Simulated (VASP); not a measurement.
A run of VASP 6.6.1 is set up as follows.

Contents of INCAR:

```
ALGO = Normal ; EDIFF = 1E-6
ENCUT = 600 ; GGA = PE
GGA_COMPAT = F ; ISIF = 2
ISMEAR = 0 ; LASPH = T
LCHARG = T ; LELF = T
LREAL = F ; LVHAR = T
LWAVE = F ; NBANDS = 35
NELM = 120 ; PREC = Accurate
SIGMA = 0.2
```

KPOINTS

```
k-points
0
Gamma
  4 4 2
```

POSCAR

```
Mg2Cd3S2
1.0
    5.5718809063      0.0000000032      0.0000000000
   -2.7859404560      4.8253904101      0.0000000000
    0.0000000000      0.0000000000      6.6487730517
Mg Cd S
2 3 2
Direct
    0.0000000000      0.0000000000      0.5000000000
    0.0000000000      0.0000000000      0.0000000000
    0.5000000000      0.0000000000      0.5000000000
    0.0000000000      0.5000000000      0.5000000000
    0.5000000000      0.5000000000      0.5000000000
    0.3333333333      0.6666666667      0.1071904492
    0.6666666667      0.3333333333      0.8928095508
```

Potentials or basis: VASP PAW PBE potentials, release 64 (Mg, Cd, S).

Run with:

```console
$ cat potpaw_PBE.64/Mg/POTCAR potpaw_PBE.64/Cd/POTCAR potpaw_PBE.64/S/POTCAR > POTCAR
$ mpirun -np 1 vasp_std > vasp.out
```

(1) Estimate the pressure.

(2) What does it give for the largest force?

(3) What does it give for the band gap on the k mesh?

Results:

(1) 0.1 GPa.

(2) 0.045 eV/Å.

(3) zero (bands 26 and 27 overlap by 0.45 eV).

Caveat: the k points lie up to 0.47 Å⁻¹ apart; semilocal functionals underestimate gaps, and a narrow one can read as zero.

Timing: the PBE single point behind this (7 atoms in its input) took 75 s (wall time) on one MPI rank of Intel Xeon (Emerald Rapids). The host was shared, so the time is rough.
